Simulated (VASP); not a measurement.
Wanted: the native input for a VASP 6.6.1 run.

```yaml
Task: relaxation of cell and atoms
Functional: PBE
Dispersion: D3(BJ)
Potentials_or_basis: VASP PAW PBE potentials, release 64 (Mo_sv, N)
Cutoff: 520 eV
k_mesh: 12 × 12 × 12
Occupations: gaussian, width 1 eV
Spin: no spin polarisation
Further_INCAR_settings: ALGO = Normal; EDIFF = 1e-07; IBRION = 2; EDIFFG = -0.002; NSW = 80; ISIF = 3
```

The structure of MoN2 lies in POSCAR:

```
MoN2
1.0
    1.4270000000      0.8238788300      5.3126666700
   -1.4270000000      0.8238788300      5.3126666700
    0.0000000000     -1.6477576700      5.3126666700
Mo N
1 2
Direct
    1.0000000000      0.0000000000      0.0000000000
    0.2580000000      0.2580000000      0.2580000000
    0.4020000000      0.4020000000      0.4020000000
```

These files were run (other wordings do the same):

INCAR

```
ALGO = Normal ; EDIFF = 1E-7
EDIFFG = -0.002 ; ENCUT = 520
GGA = PE ; IBRION = 2
ISIF = 3 ; ISMEAR = 0
IVDW = 12 ; LASPH = True
LCHARG = False ; LREAL = False
LWAVE = False ; NELM = 60
NSW = 80 ; PREC = Accurate
SIGMA = 1.0
```

KPOINTS

```
k-points
0
Gamma
  12 12 12
```

Potentials or basis: VASP PAW PBE potentials, release 64 (Mo_sv, N).

The run is started by

```console
$ cat potpaw_PBE.64/Mo_sv/POTCAR potpaw_PBE.64/N/POTCAR > POTCAR
$ mpirun -np 1 vasp_std > vasp.out
```

Results of the run:

| Item | Value |
| --- | --- |
| Relaxed volume | 11.47 Å³/atom |
| Relaxed cell | a = 4.816 Å, b = 4.816 Å, c = 4.816 Å, α = 35.94°, β = 35.94°, γ = 35.94° |
| Space group after relaxing (to 0.1 Å) | R3m (No. 160) |
| Energy gained by relaxing | 104.3 meV/atom |
| Ionic steps | 28 |
| Pressure after relaxing | 0.0 GPa |
| Band gap on the k mesh | zero (bands 12 and 13 overlap by 1.91 eV) |
| Dispersion energy per atom | -0.274 eV |

Caveat: so wide a smearing shifts energies and pressures.

Wall time 62 min on 1 thread of AMD EPYC 9R45 96-Core Processor (Zen 5), on a shared host, peak memory 0.36 GiB.
